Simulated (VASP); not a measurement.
# ZrO2 (Fm-3m) in VASP: single point with PBE

Aim: the single point of ZrO2 with PBE.

Program: VASP 6.6.1. These are calculated values, not measurements. Logs are shortened: lines on timing, memory, paths and dates and some standing lists are left out, and cuts for length are marked.

**1. The cell of the first run**

Symmetry: Fm-3m, No. 225, cubic system. Conventional cell: a = 5.116 Å, b = 5.116 Å, c = 5.116 Å, α = 90.00°, β = 90.00°, γ = 90.00°. Within 2.9 Å of Zr (site symmetry m-3m) lie 8 O at 2.22 Å. O (site symmetry -43m) has 4 Zr at 2.22 Å and 6 O at 2.56 Å within 2.9 Å.

**2. Single point, PBE**

INCAR

```
PREC = Accurate ; ENCUT = 600
EDIFF = 1E-6 ; ISMEAR = 0
SIGMA = 0.02 ; LREAL = False
LASPH = True ; NELM = 120
ALGO = Normal ; ISIF = 2
LWAVE = False ; LCHARG = False
GGA = PE ; NBANDS = 19
GGA_COMPAT = False
```

KPOINTS

```
regular mesh
0
Gamma
  8 8 8
```

POSCAR

```
ZrO2
1.0
    0.0000000000      2.5579375542      2.5579375542
    2.5579375542      0.0000000000      2.5579375542
    2.5579375542      2.5579375542      0.0000000000
Zr O
1 2
Direct
    0.0000000000      0.0000000000      0.0000000000
    0.2500000000      0.2500000000      0.2500000000
    0.7500000000      0.7500000000      0.7500000000
```

Potentials or basis: VASP PAW PBE potentials, release 64 (Zr_sv, O).

Started as:

```
$ cat potpaw_PBE.64/Zr_sv/POTCAR potpaw_PBE.64/O/POTCAR > POTCAR
$ mpirun -np 1 vasp_std > vasp.out
```

OUTCAR:

```text
PREC = Accurate
   ENCUT = 600
   EDIFF = 1E-6
   ISMEAR = 0
   LREAL = False
   LASPH = True
   NELM = 120
   ISIF = 2
   GGA = PE

 ion  position               nearest neighbor table
   1  0.000  0.000  0.000-   3 2.22   3 2.22   3 2.22   2 2.22   3 2.22   2 2.22   2 2.22   2 2.22

   2  0.250  0.250  0.250-   1 2.22   1 2.22   1 2.22   1 2.22
   3  0.750  0.750  0.750-   1 2.22   1 2.22   1 2.22   1 2.22

  LATTYP: Found a face centered cubic cell.
 ALAT       =     5.1158751084

  Lattice vectors:

 A1 = (   0.0000000000,   2.5579375542,   2.5579375542)
 A2 = (   2.5579375542,   0.0000000000,   2.5579375542)
 A3 = (   2.5579375542,   2.5579375542,   0.0000000000)

Analysis of symmetry for initial positions (statically):
=====================================================================
 Subroutine PRICEL returns:
 Original cell was already a primitive cell.

 Routine SETGRP: Setting up the symmetry group for a
 face centered cubic supercell.

 Subroutine GETGRP returns: Found 48 space group operations
 (whereof 48 operations were pure point group operations)
 out of a pool of 48 trial point group operations.

The static configuration has the point symmetry O_h .

Analysis of symmetry for dynamics (positions and initial velocities):
=====================================================================
 Subroutine PRICEL returns:
 Original cell was already a primitive cell.

 Routine SETGRP: Setting up the symmetry group for a
 face centered cubic supercell.

 Subroutine GETGRP returns: Found 48 space group operations
 (whereof 48 operations were pure point group operations)
 out of a pool of 48 trial point group operations.

The dynamic configuration has the point symmetry O_h .

 Subroutine INISYM returns: Found 48 space group operations
 (whereof 48 operations are pure point group operations),
 and found     1 'primitive' translations

----------------------------------------------------------------------------------------

                                     Primitive cell

  volume of cell :      33.4734

  direct lattice vectors                    reciprocal lattice vectors
     0.000000000  2.557937554  2.557937554    -0.195469979  0.195469979  0.195469979
     2.557937554  0.000000000  2.557937554     0.195469979 -0.195469979  0.195469979
     2.557937554  2.557937554  0.000000000     0.195469979  0.195469979 -0.195469979

  length of vectors
     3.617469981  3.617469981  3.617469981     0.338563935  0.338563935  0.338563935

  position of ions in fractional coordinates (direct lattice)
     0.000000000  0.000000000  0.000000000
     0.250000000  0.250000000  0.250000000
     0.750000000  0.750000000  0.750000000

  ion indices of the primitive-cell ions
   primitive index   ion index
                 1           1
                 2           2
                 3           3

----------------------------------------------------------------------------------------

 KPOINTS: regular mesh

Automatic generation of k-mesh.
 Grid dimensions read from file:
 generate k-points for:    8    8    8

 Generating k-lattice:

  Cartesian coordinates                     Fractional coordinates (reciprocal lattice)
    -0.024433747  0.024433747  0.024433747     0.125000000  0.000000000  0.000000000
     0.024433747 -0.024433747  0.024433747     0.000000000  0.125000000  0.000000000
     0.024433747  0.024433747 -0.024433747     0.000000000  0.000000000  0.125000000

  Length of vectors
     0.042320492  0.042320492  0.042320492

  Shift w.r.t. Gamma in fractional coordinates (k-lattice)
     0.000000000  0.000000000  0.000000000

 Subroutine IBZKPT returns following result:
 ===========================================

 Found     29 irreducible k-points:

 Following reciprocal coordinates:
            Coordinates               Weight
  0.000000  0.000000  0.000000      1.000000
  0.125000  0.000000  0.000000      8.000000
  0.250000  0.000000  0.000000      8.000000
  0.375000  0.000000  0.000000      8.000000
  0.500000  0.000000  0.000000      4.000000
  0.125000  0.125000  0.000000      6.000000
[... 16 lines left out ...]
  0.500000  0.250000  0.125000     48.000000
 -0.375000  0.250000  0.125000     24.000000
 [... further k-points ...]
   k-points           NKPTS =     29   k-points in BZ     NKDIM =     29   number of bands    NBANDS=     19
   number of dos      NEDOS =    301   number of ions     NIONS =      3
   total plane-waves  NPLWV =  27000
   dimension x,y,z NGX =    30 NGY =   30 NGZ =   30
   dimension x,y,z NGXF=    60 NGYF=   60 NGZF=   60
   ions per type =               1   2
   NGX,Y,Z   is equivalent  to a cutoff of  13.79, 13.79, 13.79 a.u.
   NGXF,Y,Z  is equivalent  to a cutoff of  27.57, 27.57, 27.57 a.u.
 SYSTEM =  unknown system
   PREC   = accura    normal or accurate (medium, high low for compatibility)
   ISTART =      0    job   : 0-new  1-cont  2-samecut
   ICHARG =      2    charge: 1-file 2-atom 10-const
   ISPIN  =      1    spin polarized calculation?
   LNONCOLLINEAR =      F non collinear calculations
   LSORBIT =      F    spin-orbit coupling
   LASPH  =      T    aspherical Exc in radial PAW
   ENCUT  =  600.0 eV  44.10 Ry    6.64 a.u.   7.22  7.22  7.22*2*pi/ulx,y,z
   NELM   =    120;   NELMIN=  2; NELMDL= -5     # of ELM steps
   EDIFF  = 0.1E-05   stopping-criterion for ELM
   LREAL  =      F    real-space projection
[... 7 lines left out ...]
   TEBEG  =    0.0;   TEEND  =   0.0 temperature during run
   PSTRESS=    0.0 pullay stress
   NELECT =      24.0000    total number of electrons
   NUPDOWN=      -1.0000    fix difference up-down
   EMIN   =  10.00;   EMAX   =-10.00  energy-range for DOS
   EFERMI =   0.00;   METHOD = LEGACY
   ISMEAR =     0;   SIGMA  =   0.02  broadening in eV -4-tet -1-fermi 0-gaus
   EFERMI_NEDOS =   21; number of points for ismear=-14 and -15
   IALGO  =     38    algorithm
   IMIX   =      4    mixing-type and parameters
     AMIX     =   0.40;   BMIX     =  1.00
     AMIX_MAG =   1.60;   BMIX_MAG =  1.00
  volume/ion in A,a.u.               =      11.16        75.30
  Fermi-wavevector in a.u.,A,eV,Ry     =   1.465251  2.768923 29.211164  2.146960
  Thomas-Fermi vector in A             =   2.581130
   LORBIT       =      0    0 simple, 1 ext, 2 COOP (PROOUT), +10 PAW based schemes
   GGA     = PE    functional components
   LHFCALC =     F    Hartree Fock is set to
   AEXX    =    0.0000 exact exchange contribution
   IVDW    =     0    specifies the selected vdW correction
   LEPSILON=     F    determine dielectric tensor
   LRPA    =     F    only Hartree local field effects (RPA)
 non-spin polarized calculation
 Gauss-broadening in eV      SIGMA  =   0.02
  energy-cutoff  :      600.00
  volume of cell :       33.47
 maximum number of plane-waves:      1139
 NGX is ok and might be reduce to    30
   NGX = 15   NGY = 15   NGZ = 15

 number of electron      23.9999994 magnetization

 Free energy of the ion-electron system (eV)
  ---------------------------------------------------
  ext. energy  EPLUGINS =         0.00000000
  ---------------------------------------------------
  free energy    TOTEN  =       -28.57332247 eV

  energy without entropy =      -28.57332247  energy(sigma->0) =      -28.57332247

 E-fermi :   7.1432     XC(G=0): -11.7009

 val. band max:        7.0504804527   @ k =   0.5000   0.5000   0.0000
 cond. band min:      10.3623176309   @ k =   0.0000   0.0000   0.0000
 fundamental gap:      3.3118371783
 Fermi energy:         7.1432085222

 k-point     1 :       0.0000    0.0000    0.0000
  band No.  band energies     occupation
      1     -41.1094      2.00000
      2     -18.9277      2.00000
      3     -18.9277      2.00000
      4     -18.9277      2.00000
      5     -11.0726      2.00000
      6      -8.5716      2.00000
[... 11 lines left out ...]
     18      16.2344      0.00000
     19      21.3137      0.00000

 k-point     2 :       0.1250    0.0000    0.0000
  band No.  band energies     occupation
      1     -41.1031      2.00000
      2     -19.0308      2.00000
      3     -18.9373      2.00000
      4     -18.9373      2.00000
      5     -10.8653      2.00000
      6      -8.7220      2.00000
[... 11 lines left out ...]
     18      16.0146      0.00000
     19      20.9626      0.00000

 k-point     3 :       0.2500    0.0000    0.0000
  band No.  band energies     occupation
      1     -41.0880      2.00000
      2     -19.2643      2.00000
      3     -18.9606      2.00000
      4     -18.9606      2.00000
      5     -10.4145      2.00000
      6      -8.9968      2.00000
[... 11 lines left out ...]
     18      15.9963      0.00000
     19      20.2562      0.00000

 k-point     4 :       0.3750    0.0000    0.0000
  band No.  band energies     occupation
      1     -41.0727      2.00000
      2     -19.4797      2.00000
      3     -18.9836      2.00000
      4     -18.9836      2.00000
      5     -10.1438      2.00000
      6      -9.0403      2.00000
[... 11 lines left out ...]
     18      16.3585      0.00000
     19      20.3032      0.00000

 k-point     5 :       0.5000    0.0000    0.0000
  band No.  band energies     occupation
      1     -41.0664      2.00000
      2     -19.5644      2.00000
      3     -18.9930      2.00000
      4     -18.9930      2.00000
      5     -10.1246      2.00000
      6      -8.9503      2.00000
[... 11 lines left out ...]
     18      16.0423      0.00000
     19      20.8247      0.00000

 k-point     6 :       0.1250    0.1250    0.0000
  band No.  band energies     occupation
      1     -41.1011      2.00000
      2     -19.0424      2.00000
      3     -18.9518      2.00000
      4     -18.9518      2.00000
      5     -10.7908      2.00000
      6      -8.7758      2.00000
[... 11 lines left out ...]
     18      15.9369      0.00000
     19      21.0506      0.00000

 k-point     7 :       0.2500    0.1250    0.0000
  band No.  band energies     occupation
      1     -41.0888      2.00000
      2     -19.2151      2.00000
      3     -18.9790      2.00000
      4     -18.9783      2.00000
      5     -10.3980      2.00000
      6      -9.0252      2.00000
[... 11 lines left out ...]
     18      15.9040      0.00000
     19      20.7761      0.00000

 k-point     8 :       0.3750    0.1250    0.0000
  band No.  band energies     occupation
      1     -41.0736      2.00000
      2     -19.4152      2.00000
      3     -19.0226      2.00000
      4     -19.0014      2.00000
      5     -10.0338      2.00000
      6      -9.1616      2.00000
[... 256 lines left out ...]
 k-point    20 :      -0.3750    0.3750    0.0000
  band No.  band energies     occupation
      1     -41.0533      2.00000
      2     -19.4777      2.00000
      3     -19.2569      2.00000
      4     -19.0589      2.00000
      5      -9.5946      2.00000
      6      -9.1993      2.00000
[... 11 lines left out ...]
     18      19.1132      0.00000
     19      21.6631      0.00000

 k-point    21 :       0.5000    0.5000    0.0000
  band No.  band energies     occupation
      1     -41.0521      2.00000
      2     -19.6155      2.00000
      3     -19.0904      2.00000
      4     -19.0904      2.00000
      5      -9.7452      2.00000
      6      -9.0421      2.00000
[... 11 lines left out ...]
     18      20.3283      0.00000
     19      20.5815      0.00000

 k-point    22 :       0.3750    0.2500    0.1250
  band No.  band energies     occupation
      1     -41.0766      2.00000
      2     -19.3374      2.00000
      3     -19.0633      2.00000
      4     -18.9910      2.00000
      5     -10.0041      2.00000
      6      -9.2393      2.00000
[... 11 lines left out ...]
     18      16.6782      0.00000
     19      21.0148      0.00000

 k-point    23 :       0.5000    0.2500    0.1250
  band No.  band energies     occupation
      1     -41.0643      2.00000
      2     -19.4393      2.00000
      3     -19.1482      2.00000
      4     -19.0173      2.00000
      5      -9.7462      2.00000
      6      -9.2773      2.00000
[... 11 lines left out ...]
     18      17.5118      0.00000
     19      21.1580      0.00000

 k-point    24 :      -0.3750    0.2500    0.1250
  band No.  band energies     occupation
      1     -41.0592      2.00000
      2     -19.4776      2.00000
      3     -19.1838      2.00000
      4     -19.0302      2.00000
      5      -9.7518      2.00000
      6      -9.1686      2.00000
[... 11 lines left out ...]
     18      17.6358      0.00000
     19      21.3972      0.00000

 [... further k-points ...]

------------------------ aborting loop because EDIFF is reached ----------------------------------------

  FORCE on cell =-STRESS in cart. coord.  units (eV):
  Direction    XX          YY          ZZ          XY          YZ          ZX
  --------------------------------------------------------------------------------------
  -------------------------------------------------------------------------------------
  Total        0.0143592      0.0143592      0.0143592     -0.0000000      0.0000000      0.0000000
  in kB        0.6872927      0.6872927      0.6872927     -0.0000000      0.0000000      0.0000000
  external PRESSURE =       0.6872927 kB  Pullay stress =       0.0000000 kB

 VOLUME and BASIS-vectors are now :
 -----------------------------------------------------------------------------
  energy-cutoff  :      600.00
  volume of cell :       33.47
      direct lattice vectors                 reciprocal lattice vectors
     0.000000000  2.557937554  2.557937554    -0.195469979  0.195469979  0.195469979
     2.557937554  0.000000000  2.557937554     0.195469979 -0.195469979  0.195469979
     2.557937554  2.557937554  0.000000000     0.195469979  0.195469979 -0.195469979

 POSITION                                       TOTAL-FORCE (eV/Angst)
 -----------------------------------------------------------------------------------
      0.00000      0.00000      0.00000         0.000000     -0.000000      0.000000
      1.27897      1.27897      1.27897        -0.000000     -0.000000     -0.000000
      3.83691      3.83691      3.83691         0.000000      0.000000     -0.000000
 -----------------------------------------------------------------------------------
    total drift:                                0.000000     -0.000000      0.000000

  FREE ENERGIE OF THE ION-ELECTRON SYSTEM (eV)
  ---------------------------------------------------
  free  energy   TOTEN  =       -28.5733224703 eV

  energy  without entropy=      -28.5733224703  energy(sigma->0) =      -28.57332247
```

Run time: 40 s. Hardware: 1 thread of Intel Xeon 8259CL, shared host; peak memory 0.18 GiB.

What came out:

```
Free energy            : -28.5733 eV
Pressure               : 0.1 GPa
Band gap on the k mesh : 3.31 eV (least direct gap 3.74 eV)
```

A k mesh can miss the band edges.
